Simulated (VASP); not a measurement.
Write the native input for VASP 6.6.1 that does the following.

| Quantity | Value |
| --- | --- |
| Task | single point |
| Functional | LDA |
| Potentials or basis | VASP PAW LDA potentials, release 64 (Y_sv, N) |
| Cutoff | 600 eV |
| k mesh | 4 × 4 × 4 |
| Occupations | gaussian, width 0.01 eV |
| Spin | no spin polarisation |
| Dipole correction | no |
| Further INCAR settings | ALGO = Normal; EDIFF = 1e-06; NBANDS = 15 |

The structure of YN lies in POSCAR:

```
YN
1.0
    0.0000000000      2.6337218772      2.6337218772
    2.6337218772      0.0000000000      2.6337218772
    2.6337218772      2.6337218772      0.0000000000
Y N
1 1
Direct
    0.0000000000      0.0000000000      0.0000000000
    0.2500000000      0.2500000000      0.2500000000
```

The input as run:

INCAR

```
ALGO     = Normal         # electronic algorithm
EDIFF    = 1E-6           # SCF threshold, eV
ENCUT    = 600            # plane-wave cutoff, eV
GGA_COMPAT= F            
ISIF     = 2              # what is computed and relaxed
ISMEAR   = 0              # smearing method
LASPH    = T              # aspherical terms in the spheres
LCHARG   = F              # write CHGCAR
LREAL    = F              # projectors in reciprocal space
LWAVE    = F              # write WAVECAR
NBANDS   = 15             # bands
NELM     = 120            # most SCF steps
PREC     = Accurate       # precision mode
SIGMA    = 0.01           # smearing width, eV
```

KPOINTS

```
k-points
0
Gamma
  4 4 4
```

Potentials or basis: VASP PAW LDA potentials, release 64 (Y_sv, N).

Command:

```sh
$ cat potpaw_LDA.64/Y_sv/POTCAR potpaw_LDA.64/N/POTCAR > POTCAR
$ mpirun -np 1 vasp_std > vasp.out
```

Results of the run:

```
Pressure               : -5.6 GPa
Band gap on the k mesh : 1.98 eV, indirect (least direct gap 2.10 eV)
```

Caveat: the k points lie up to 0.52 Å⁻¹ apart.

Wall time 4.2 s on 1 thread of AMD EPYC 9R45 96-Core Processor (Zen 5), on a shared host, peak memory 0.13 GiB.
